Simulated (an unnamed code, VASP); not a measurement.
**Zr: VASP beside the unnamed code**

```
Zr
1.0
    -1.84620    1.81000    1.81000
     1.81000   -1.84620    1.81000
     1.81000    1.81000   -1.84620
Zr
1
Direct
  0.00000 0.00000 0.00000
```

Change from the starting cell: equal xy, yz and zx shear strains of -2 %, PAW files.

Alike in both runs: task electric field gradients; functional LDA; k mesh 16 × 16 × 16; occupations fermi-dirac, width 0.03 eV; no spin polarisation.

|  | VASP | unnamed code |
| --- | --- | --- |
| version | VASP 6.6.1 | unnamed code |
| potentials or method | VASP PAW LDA potentials, release 64 (Zr_sv) | PAW with the unnamed code's default frozen-core files, scalar-relativistic |
| plane-wave cutoff (eV) | 520 | 420 |
| valence electrons in the cell | 12 | 12 |

The unnamed code gave:

| Quantity | Value |
| --- | --- |
| pressure (GPa) | -9.5 |
| traceless stress, the component that is largest in VASP (GPa) | 0.38 |
| size of Vzz on the site where it differs most (V/Å²) | 21.2 |

Question: Which values does VASP return?

Answer: Pressure (GPa): -9.4; traceless stress, the component that is largest in VASP (GPa): 0.38; size of Vzz on the site where it differs most (V/Å²): 22.8.

LDA's correlation is that of Perdew and Zunger in VASP and of Perdew and Wang (1992) in the unnamed code.

Time and hardware:

- unnamed code: 6.6 s of wall time on 1 thread of an Arm Neoverse V2, started by `dft run input.yaml --threads 1 --pin off --max-ram 3072MiB --backend cpu --events-out ev --progress --plain --runs-dir out`.

Each run was timed once on a shared host, so it is rough. A run may also have computed things that aren't shown. The unnamed code was a development build.
